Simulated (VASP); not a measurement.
Set up this calculation in VASP 6.6.1, as the native input.

- Task: single point
- Functional: PBE
- Potentials or basis: VASP PAW PBE potentials, release 64 (Ru_pv, Na_pv, B)
- Cutoff: 500 eV
- k mesh: 8 × 8 × 8
- Occupations: fermi-dirac, width 0.1 eV
- Spin: no spin polarisation
- Dipole correction: no
- Further INCAR settings: ALGO = Normal; EDIFF = 1e-06; NBANDS = 34

The structure of NaBRu3 lies in POSCAR:

```
NaBRu3
1.0
    4.0638320000      0.0000000000      0.0000000000
    0.0000000000      4.0638320000      0.0000000000
    0.0000000000      0.0000000000      4.0638320000
Ru Na B
3 1 1
Direct
    0.0000000000      0.5000000000      0.5000000000
    0.5000000000      0.0000000000      0.5000000000
    0.5000000000      0.5000000000      0.0000000000
    0.0000000000      0.0000000000      0.0000000000
    0.5000000000      0.5000000000      0.5000000000
```

The input as run:

INCAR

```
ALGO = Normal ; EDIFF = 1E-6
ENCUT = 500 ; GGA = PE
GGA_COMPAT = F ; ISIF = 2
ISMEAR = -1 ; LASPH = T
LCHARG = F ; LREAL = F
LWAVE = F ; NBANDS = 34
NELM = 120 ; PREC = Accurate
SIGMA = 0.1
```

KPOINTS

```
k-points
0
Gamma
  8 8 8
```

Potentials or basis: VASP PAW PBE potentials, release 64 (Ru_pv, Na_pv, B).

Launch:

```sh
$ cat potpaw_PBE.64/Ru_pv/POTCAR potpaw_PBE.64/Na_pv/POTCAR potpaw_PBE.64/B/POTCAR > POTCAR
$ mpirun -np 1 vasp_std > vasp.out
```

It gave:

```
Pressure               : 10.4 GPa
Band gap on the k mesh : zero (bands 26 and 27 overlap by 1.63 eV)
```

Caveat: the cell stands under pressure.

Run time: 51 s on 1 thread of Intel(R) Xeon(R) Processor (Emerald Rapids) (shared host), peak memory 0.21 GiB.
